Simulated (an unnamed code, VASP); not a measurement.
## Two plane-wave programs on Ga11As12

```
CELL_PARAMETERS angstrom
0.00000 8.61670 8.61670
5.74447 0.00000 5.74447
5.74447 5.74447 0.00000
ATOMIC_POSITIONS crystal
As 0.25282 0.37311 0.37311
As 0.25300 0.37347 0.87546
As 0.25300 0.87546 0.37347
As 0.22205 0.88956 0.88956
As 0.58427 0.37455 0.37455
As 0.58223 0.37738 0.87478
As 0.58223 0.87478 0.37738
As 0.58272 0.87433 0.87433
As 0.91909 0.37362 0.37362
As 0.92029 0.36527 0.87609
As 0.92029 0.87609 0.36527
As 0.91659 0.87654 0.87654
Ga 0.00311 0.99742 0.49816
Ga 0.00311 0.49816 0.99742
Ga 0.00352 0.49849 0.49849
Ga 0.32991 0.99567 0.99567
Ga 0.32975 0.99587 0.51567
Ga 0.32975 0.51567 0.99587
Ga 0.33290 0.50053 0.50053
Ga 0.66687 0.00034 0.00034
Ga 0.67187 0.99738 0.49704
Ga 0.67187 0.49704 0.99738
Ga 0.66874 0.49928 0.49928
```

Alike in both runs: functional PBE; k mesh 2 × 2 × 2; occupations gaussian, width 0.05 eV; no spin polarisation.

The unnamed code relaxed the structure, and its values are those at the end. VASP's run is a single point on that final structure, the one shown.

|  | VASP | unnamed code |
| --- | --- | --- |
| version | VASP 6.6.1 | unnamed code |
| potentials or method | VASP PAW PBE potentials, release 64 (As, Ga_d) | scalar-relativistic, plane waves, PAW |
| plane-wave cutoff (eV) | 520 | 420 |
| valence electrons in the cell | 203 | 323 |

```tsv
	VASP	unnamed code	unnamed code less VASP
gap on the k mesh at the Fermi level (eV)	none	none	-
pressure (GPa)	-1.0	-1.2	-0.14
rms of the force components (eV/Å)	0.007	0.006	-0.0014
```

A gap of «none» marks a metal or a gap that the smearing closes. With one functional, cell and mesh, what is left measures potentials, basis and numerics. VASP's potentials hold 203 valence electrons a cell and the unnamed code's 323, so a difference there can come from the potentials and not from the codes. The unnamed code's warnings: stress scf threshold loose.

The k mesh is coarse, so the values compare programs but aren't converged.

Cost of the runs:

- unnamed code: 30 s of wall time on 8 threads of an Arm Neoverse V2, started by `dft run input.yaml --threads 8 --pin off --max-ram 12288MiB --backend cpu --events-out ev --progress --plain --runs-dir out`.

Each time is that of a single run on a shared host, so it is rough. The unnamed code's time covers its whole relaxation, of 4 steps. The unnamed code was a development build. These times show the scale of the cost.
